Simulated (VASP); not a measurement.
# TiS2 in VASP: single point with PBE0

Aim: the single point of TiS2 with PBE0.

Program: VASP 6.6.1. These are calculated values, not measurements. Logs are shortened: lines on timing, memory, paths and dates and some standing lists are left out, and cuts for length are marked.

## Step 1: The cell of the first run

The cell holds a sheet with vacuum, 3 atoms: a = 3.369 Å, b = 3.369 Å, c = 18.865 Å, α = 90.00°, β = 90.00°, γ = 120.00°.

## Step 2: Single point, PBE0

File POSCAR:

```
TiS2
1.0
    3.3687924711      0.0000000000      0.0000000000
   -1.6843962356      2.9174598601      0.0000000000
    0.0000000000      0.0000000000     18.8645654225
S Ti
2 1
Direct
    0.3333333333      0.6666666667      0.4240754993
    0.6666666667      0.3333333333      0.5759245007
    0.0000000000      0.0000000000      0.5000000000
```

File INCAR.step1:

```
SYSTEM = TiS2
PREC     = Accurate       ! precision mode
ENCUT    = 400            ! plane-wave cutoff, eV
EDIFF    = 1E-5           ! SCF threshold, eV
ISMEAR   = 0              ! smearing method
SIGMA    = 0.08           ! smearing width, eV
LREAL    = .FALSE.        ! projectors in reciprocal space
LASPH    = .TRUE.         ! aspherical terms in the spheres
NELM     = 120            ! most SCF steps
ALGO     = Normal         ! electronic algorithm
ISIF     = 2              ! what is computed and relaxed
LWAVE    = .TRUE.         ! write WAVECAR
LCHARG   = .FALSE.        ! write CHGCAR
LDIPOL   = .TRUE.       
IDIPOL   = 3            
DIPOL    = 0.5 0.5 0.500
GGA      = PE             ! functional
NBANDS   = 19             ! bands
GGA_COMPAT= .FALSE.      
NELMDL   = -8
```

File INCAR.step2:

```
SYSTEM = TiS2
PREC     = Accurate       ! precision mode
ENCUT    = 400            ! plane-wave cutoff, eV
EDIFF    = 1E-6           ! SCF threshold, eV
ISMEAR   = 0              ! smearing method
SIGMA    = 0.08           ! smearing width, eV
LREAL    = .FALSE.        ! projectors in reciprocal space
LASPH    = .TRUE.         ! aspherical terms in the spheres
NELM     = 120            ! most SCF steps
ALGO     = Normal         ! electronic algorithm
ISIF     = 2              ! what is computed and relaxed
LWAVE    = .FALSE.        ! write WAVECAR
LCHARG   = .FALSE.        ! write CHGCAR
LDIPOL   = .TRUE.       
IDIPOL   = 3            
DIPOL    = 0.5 0.5 0.500
GGA      = PE             ! functional
LHFCALC  = .TRUE.         ! exact exchange
AEXX     = 0.25           ! exact-exchange fraction
PRECFOCK = Normal       
ISTART   = 1            
NBANDS   = 19             ! bands
GGA_COMPAT= .FALSE.
```

File KPOINTS:

```
regular mesh
0
G
  6 6 1
  0 0 0
```

Potentials or basis: VASP PAW PBE potentials, release 64 (S, Ti_sv).

The run is started by

```
cat potpaw_PBE.64/S/POTCAR potpaw_PBE.64/Ti_sv/POTCAR > POTCAR
cp INCAR.step1 INCAR
mpirun -np 1 vasp_std > vasp.out
cp INCAR.step2 INCAR
mpirun -np 1 vasp_std > vasp.out
```

OUTCAR:

```text
SYSTEM = TiS2
   PREC = Accurate
   ENCUT = 400
   EDIFF = 1E-6
   ISMEAR = 0
   LREAL = .FALSE.
   LASPH = .TRUE.
   NELM = 120
   ISIF = 2
   GGA = PE
   LHFCALC = .TRUE.
   AEXX = 0.25
   PRECFOCK = Normal
   ISTART = 1

 ion  position               nearest neighbor table
   1  0.333  0.667  0.424-   3 2.42   3 2.42   3 2.42
   2  0.667  0.333  0.576-   3 2.42   3 2.42   3 2.42
   3  0.000  0.000  0.500-   1 2.42   2 2.42   2 2.42   1 2.42   2 2.42   1 2.42

  LATTYP: Found a hexagonal cell.
 ALAT       =     3.3687924711
 C/A-ratio  =     5.5998003986

  Lattice vectors:

 A1 = (   3.3687924711,   0.0000000000,   0.0000000000)
 A2 = (  -1.6843962356,   2.9174598601,   0.0000000000)
 A3 = (   0.0000000000,   0.0000000000,  18.8645654225)

Analysis of symmetry for initial positions (statically):
=====================================================================
 Subroutine PRICEL returns:
 Original cell was already a primitive cell.

 Routine SETGRP: Setting up the symmetry group for a
 hexagonal supercell.

 Subroutine GETGRP returns: Found 12 space group operations
 (whereof 12 operations were pure point group operations)
 out of a pool of 24 trial point group operations.

The static configuration has the point symmetry D_3d.

Analysis of symmetry for dynamics (positions and initial velocities):
=====================================================================
 Subroutine PRICEL returns:
 Original cell was already a primitive cell.

 Routine SETGRP: Setting up the symmetry group for a
 hexagonal supercell.

 Subroutine GETGRP returns: Found 12 space group operations
 (whereof 12 operations were pure point group operations)
 out of a pool of 24 trial point group operations.

The dynamic configuration has the point symmetry D_3d.

 Subroutine INISYM returns: Found 12 space group operations
 (whereof 12 operations are pure point group operations),
 and found     1 'primitive' translations

----------------------------------------------------------------------------------------

                                     Primitive cell

  volume of cell :     185.4069

  direct lattice vectors                    reciprocal lattice vectors
     3.368792471  0.000000000  0.000000000     0.296842269  0.171381964  0.000000000
    -1.684396236  2.917459860  0.000000000     0.000000000  0.342763928  0.000000000
     0.000000000  0.000000000 18.864565423     0.000000000  0.000000000  0.053009437

  length of vectors
     3.368792471  3.368792471 18.864565423     0.342763928  0.342763928  0.053009437

  position of ions in fractional coordinates (direct lattice)
     0.333333333  0.666666667  0.424075499
     0.666666667  0.333333333  0.575924501
     0.000000000  0.000000000  0.500000000

  ion indices of the primitive-cell ions
   primitive index   ion index
                 1           1
                 2           2
                 3           3

----------------------------------------------------------------------------------------

 KPOINTS: regular mesh

Automatic generation of k-mesh.
 Grid dimensions read from file:
 generate k-points for:    6    6    1

 Generating k-lattice:

  Cartesian coordinates                     Fractional coordinates (reciprocal lattice)
     0.049473711  0.028563661  0.000000000     0.166666667  0.000000000  0.000000000
     0.000000000  0.057127321  0.000000000     0.000000000  0.166666667  0.000000000
     0.000000000  0.000000000  0.053009437     0.000000000  0.000000000  1.000000000

  Length of vectors
     0.057127321  0.057127321  0.053009437

  Shift w.r.t. Gamma in fractional coordinates (k-lattice)
     0.000000000  0.000000000  0.000000000

 Subroutine IBZKPT returns following result:
 ===========================================

 Found      7 irreducible k-points:

 Following reciprocal coordinates:
            Coordinates               Weight
  0.000000  0.000000  0.000000      1.000000
  0.166667 -0.000000  0.000000      6.000000
  0.333333 -0.000000  0.000000      6.000000
  0.500000 -0.000000  0.000000      3.000000
  0.166667  0.166667  0.000000      6.000000
  0.333333  0.166667  0.000000     12.000000
  0.333333  0.333333  0.000000      2.000000
   k-points           NKPTS =      7   k-points in BZ     NKDIM =     36   number of bands    NBANDS=     19
   number of dos      NEDOS =    301   number of ions     NIONS =      3
   total plane-waves  NPLWV =  72576
   dimension x,y,z NGX =    24 NGY =   24 NGZ =  126
   dimension x,y,z NGXF=    48 NGYF=   48 NGZF=  252
   ions per type =               2   1
   NGX,Y,Z   is equivalent  to a cutoff of  11.84, 11.84, 11.10 a.u.
   NGXF,Y,Z  is equivalent  to a cutoff of  23.69, 23.69, 22.21 a.u.
 SYSTEM =  TiS2
   PREC   = accura    normal or accurate (medium, high low for compatibility)
   ISTART =      1    job   : 0-new  1-cont  2-samecut
   ICHARG =      0    charge: 1-file 2-atom 10-const
   ISPIN  =      1    spin polarized calculation?
   LNONCOLLINEAR =      F non collinear calculations
   LSORBIT =      F    spin-orbit coupling
   LASPH  =      T    aspherical Exc in radial PAW
   ENCUT  =  400.0 eV  29.40 Ry    5.42 a.u.   5.49  5.49 30.76*2*pi/ulx,y,z
   NELM   =    120;   NELMIN=  2; NELMDL=  0     # of ELM steps
   EDIFF  = 0.1E-05   stopping-criterion for ELM
   LREAL  =      F    real-space projection
   EDIFFG = 0.1E-04   stopping-criterion for IOM
   NSW    =      0    number of steps for IOM
   IBRION =     -1    ionic relax: 0-MD 1-quasi-New 2-CG
   NFREE  =      0    steps in history (QN), initial steepest desc. (CG)
   ISIF   =      2    stress and relaxation
   ISYM   =      3    0-nonsym 1-usesym 2-fastsym
   POTIM  = 0.5000    time-step for ionic-motion
   TEBEG  =    0.0;   TEEND  =   0.0 temperature during run
   PSTRESS=    0.0 pullay stress
   NELECT =      24.0000    total number of electrons
   NUPDOWN=      -1.0000    fix difference up-down
   EMIN   =  10.00;   EMAX   =-10.00  energy-range for DOS
   EFERMI =   0.00;   METHOD = LEGACY
   ISMEAR =     0;   SIGMA  =   0.08  broadening in eV -4-tet -1-fermi 0-gaus
   EFERMI_NEDOS =   21; number of points for ismear=-14 and -15
   IALGO  =     38    algorithm
   IMIX   =      1    mixing-type and parameters
     AMIX     =   0.40;   BMIX     =  1.00
     AMIX_MAG =   1.60;   BMIX_MAG =  1.00
  volume/ion in A,a.u.               =      61.80       417.06
  Fermi-wavevector in a.u.,A,eV,Ry     =   0.828139  1.564956  9.331070  0.685814
  Thomas-Fermi vector in A             =   1.940464
   LORBIT       =      0    0 simple, 1 ext, 2 COOP (PROOUT), +10 PAW based schemes
   GGA     = PE    functional components
   LHFCALC =     T    Hartree Fock is set to
   PRECFOCK=normal    Normal, Fast or Accurate (Low or Medium for compatibility)
   ENCUT4O =  -1.0   cutoff for four orbital integrals eV
   NKREDX  =     1    reduce k-point grid by
   NKREDY  =     1    reduce k-point grid by
   NKREDZ  =     1    reduce k-point grid by
   AEXX    =    0.2500 exact exchange contribution
   HFSCREEN=    0.0000 screening length (either q_TF or 0.3 A-1)
   HFSCREENC=   0.0000 screening length for correlation (either q_TF or 0.3 A-1)
   ENCUTFOCK=  -1.0 apply spherical cutoff to Coloumb kernel
   IVDW    =     0    specifies the selected vdW correction
   LEPSILON=     F    determine dielectric tensor
   LRPA    =     F    only Hartree local field effects (RPA)
 non-spin polarized calculation
 Gauss-broadening in eV      SIGMA  =   0.08
  energy-cutoff  :      400.00
  volume of cell :      185.41
 maximum number of plane-waves:      3445
 NGX is ok and might be reduce to    24

 number of electron      24.0000003 magnetization

 dipolmoment           0.000000      0.000000      0.000000 electrons x Angstroem

 Free energy of the ion-electron system (eV)
  ---------------------------------------------------
  ext. energy  EPLUGINS =         0.00000000
  ---------------------------------------------------
  free energy    TOTEN  =       -26.31748479 eV

  energy without entropy =      -26.31748479  energy(sigma->0) =      -26.31748479

 E-fermi :  -2.4533     XC(G=0):  -2.7899

 val. band max:       -2.9339754933   @ k =   0.0000   0.0000   0.0000
 cond. band min:      -1.6883867780   @ k =   0.5000  -0.0000   0.0000
 fundamental gap:      1.2455887153
 Fermi energy:        -2.4533296392

 k-point     1 :       0.0000    0.0000    0.0000
  band No.  band energies     occupation
      1     -65.7280      2.00000
      2     -40.3039      2.00000
      3     -40.2306      2.00000
      4     -40.2306      2.00000
      5     -18.3366      2.00000
      6     -16.9588      2.00000
[... 11 lines left out ...]
     18       3.3326      0.00000
     19       3.6276      0.00000

 k-point     2 :       0.1667   -0.0000    0.0000
  band No.  band energies     occupation
      1     -65.7239      2.00000
      2     -40.2966      2.00000
      3     -40.2724      2.00000
      4     -40.2405      2.00000
      5     -17.9730      2.00000
      6     -16.8380      2.00000
[... 11 lines left out ...]
     18       3.8515      0.00000
     19       4.1291      0.00000

 k-point     3 :       0.3333   -0.0000    0.0000
  band No.  band energies     occupation
      1     -65.7158      2.00000
      2     -40.3554      2.00000
      3     -40.2815      2.00000
      4     -40.2599      2.00000
      5     -17.1175      2.00000
      6     -16.5705      2.00000
[... 11 lines left out ...]
     18       4.8715      0.00000
     19       5.3517      0.00000

 k-point     4 :       0.5000   -0.0000    0.0000
  band No.  band energies     occupation
      1     -65.7114      2.00000
      2     -40.3965      2.00000
      3     -40.2741      2.00000
      4     -40.2695      2.00000
      5     -16.6404      2.00000
      6     -16.3606      2.00000
[... 11 lines left out ...]
     18       4.7198      0.00000
     19       5.1285      0.00000

 k-point     5 :       0.1667    0.1667    0.0000
  band No.  band energies     occupation
      1     -65.7178      2.00000
      2     -40.3270      2.00000
      3     -40.2856      2.00000
      4     -40.2628      2.00000
      5     -17.3516      2.00000
      6     -16.6460      2.00000
[... 11 lines left out ...]
     18       4.7884      0.00000
     19       5.0048      0.00000

 k-point     6 :       0.3333    0.1667    0.0000
  band No.  band energies     occupation
      1     -65.7118      2.00000
      2     -40.3752      2.00000
      3     -40.2911      2.00000
      4     -40.2745      2.00000
      5     -16.6134      2.00000
      6     -16.4121      2.00000
[... 11 lines left out ...]
     18       5.5539      0.00000
     19       6.2233      0.00000

 k-point     7 :       0.3333    0.3333    0.0000
  band No.  band energies     occupation
      1     -65.7100      2.00000
      2     -40.3458      2.00000
      3     -40.3458      2.00000
      4     -40.2713      2.00000
      5     -16.3350      2.00000
      6     -16.3350      2.00000
[... 11 lines left out ...]
     18       6.2434      0.00000
     19       6.9354      0.00000

------------------------ aborting loop because EDIFF is reached ----------------------------------------

 vacuum level on the upper side and lower side of the slab       (xc-potential included)        -0.007        -0.007

  FORCE on cell =-STRESS in cart. coord.  units (eV):
  Direction    XX          YY          ZZ          XY          YZ          ZX
  --------------------------------------------------------------------------------------
  -------------------------------------------------------------------------------------
  Total        0.4118371      0.4118371     -1.0164751     -0.0000000     -0.0000000     -0.0000000
  in kB        3.5588536      3.5588536     -8.7837788     -0.0000000     -0.0000000     -0.0000000
  external PRESSURE =      -0.5553572 kB  Pullay stress =       0.0000000 kB

 VOLUME and BASIS-vectors are now :
 -----------------------------------------------------------------------------
  energy-cutoff  :      400.00
  volume of cell :      185.41
      direct lattice vectors                 reciprocal lattice vectors
     3.368792471  0.000000000  0.000000000     0.296842269  0.171381964  0.000000000
    -1.684396236  2.917459860  0.000000000     0.000000000  0.342763928  0.000000000
     0.000000000  0.000000000 18.864565423     0.000000000  0.000000000  0.053009437

 POSITION                                       TOTAL-FORCE (eV/Angst)
 -----------------------------------------------------------------------------------
     -0.00000      1.94497      8.00000        -0.000000     -0.000000      0.292468
      1.68440      0.97249     10.86457         0.000000      0.000000     -0.292468
      0.00000      0.00000      9.43228         0.000000      0.000000      0.000000
 -----------------------------------------------------------------------------------
    total drift:                                0.000000      0.000000      0.000000

  FREE ENERGIE OF THE ION-ELECTRON SYSTEM (eV)
  ---------------------------------------------------
  free  energy   TOTEN  =       -26.3174847922 eV

  energy  without entropy=      -26.3174847922  energy(sigma->0) =      -26.31748479

 vacuum level on the upper side and lower side of the slab         3.462         3.462
```

Wall time 13 min (1 thread of Oxide Virtual Turin-like, shared host); peak memory 0.23 GiB.

What came out:

| Quantity | Value |
| --- | --- |
| Free energy | -26.3175 eV |
| Largest force | 0.292 eV/Å |
| Band gap on the k mesh | 1.25 eV (least direct gap 1.76 eV) |

Forces on the atoms (eV/Å):
```
S    0.000  0.000  0.292
S    0.000  0.000 -0.292
Ti   0.000  0.000  0.000
```

Levels at points of the mesh, in eV from the valence-band top:
| k point | band 10 | band 11 | band 12 | band 13 | band 14 | band 15 |
| --- | --- | --- | --- | --- | --- | --- |
| (0.00, 0.00, 0.00) | -1.86 | 0.00 | 0.00 | 1.76 | 1.76 | 2.53 |
| (0.50, 0.00, 0.00) | -3.39 | -2.46 | -1.71 | 1.25 | 3.13 | 3.67 |

Caveat: the PAW data sets were made with another functional, which shifts forces and pressure a little.
